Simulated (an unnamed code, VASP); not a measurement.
Two plane-wave programs on BeTe

INCAR

```
SYSTEM = BeTe
PREC = Accurate
ENCUT = 520
EDIFF = 1E-7
ISMEAR = 0
SIGMA = 0.02
LREAL = .FALSE.
LASPH = .TRUE.
NELM = 120
ALGO = Normal
ISIF = 2
LWAVE = .FALSE.
LCHARG = .FALSE.
GGA = PS
IBRION = 2
NSW = 60
EDIFFG = -0.002
GGA_COMPAT = .FALSE.
NELMIN = 4
```

KPOINTS

```
Automatic mesh
0
G
  8 8 8
  0 0 0
```

The input POSCAR:

```
BeTe
1.0
   -0.0143630079      2.7888849039      2.8132786812
    2.7888849039     -0.0143630079      2.8132786812
    2.7745218960      2.7745218960      0.0000000000
Be Te
1 1
Direct
   -0.0006744799     -0.0006744799      0.0006744799
    0.2506744799      0.2506744799      0.2493255201
```

Input for the unnamed code:

```yaml
crystal:
  lattice:
    - [-0.0143630079, 2.7888849039, 2.8132786812]
    - [2.7888849039, -0.0143630079, 2.8132786812]
    - [2.774521896, 2.774521896, 0.0]
  atoms:
    - { symbol: Be, position: [-0.0006744799, -0.0006744799, 0.0006744799] }
    - { symbol: Te, position: [0.2506744799, 0.2506744799, 0.2493255201] }
basis:
  ecutwfc: 600.0
kpoints:
  mp_grid: { grid: [8, 8, 8] }
hamiltonian:
  xc: pbesol
  pseudopotentials: { kind: paw, paw: { folder: soft_1 } }
scf:
  occupations: { method: gaussian, width: 0.02 }
output:
  forces: true
  stress: true
  eigenvalues: true
  write_density: true
  write_potential: true
  elf: true
  volumetric_format: npy
relax:
  adjacent_minimum: "off"
  f_tol: 0.002
  max_steps: 40
```

Change from the starting cell: strained cell.

Alike in both runs: task relaxation of the atoms; functional PBEsol; k mesh 8 × 8 × 8; occupations gaussian, width 0.02 eV; no spin polarisation.

```csv
,VASP,unnamed code
version,VASP 6.6.1,unnamed code
potentials or method,"VASP PAW PBE potentials, release 64 (Be, Te), cutoff 520 eV","scalar-relativistic, plane waves, PAW"
valence electrons in the cell,8,18
```

The unnamed code gave:

| Item | Value |
| --- | --- |
| gap on the k mesh at the Fermi level, each at its own relaxed structure (eV) | 1.74 |

Question: Which values does VASP return?

Answer: gap on the k mesh at the Fermi level, each at its own relaxed structure (eV): 1.72.

VASP's potentials were made for PBE, not for PBEsol, and the unnamed code warns of the same on its side. VASP's potentials hold 8 valence electrons a cell and the unnamed code's 18, so a difference there can come from the potentials and not from the codes. The unnamed code's warnings: stress scf threshold loose.

Spin-orbit coupling is off throughout. Noted on VASP's run: the relaxation stopped at its first step, so nothing moved.

How long it took:

|  | unnamed code | VASP |
| --- | --- | --- |
| wall time | 3.1 s | not given |
| run on | 4 threads | 1 core |
| processor | AMD EPYC 7B13 (Zen 3) | virtual AMD Turin |
| launch command | `dft run input.yaml --threads 4 --pin off --max-ram 10240MiB --backend cpu --events-out ev --progress --plain --runs-dir out` | `mpirun -np 1 vasp_std > vasp.out` |

Each time is that of a single run on a shared host, so it is rough. The unnamed code's time covers its whole relaxation. The unnamed code was a development build. These times show the scale of the cost.
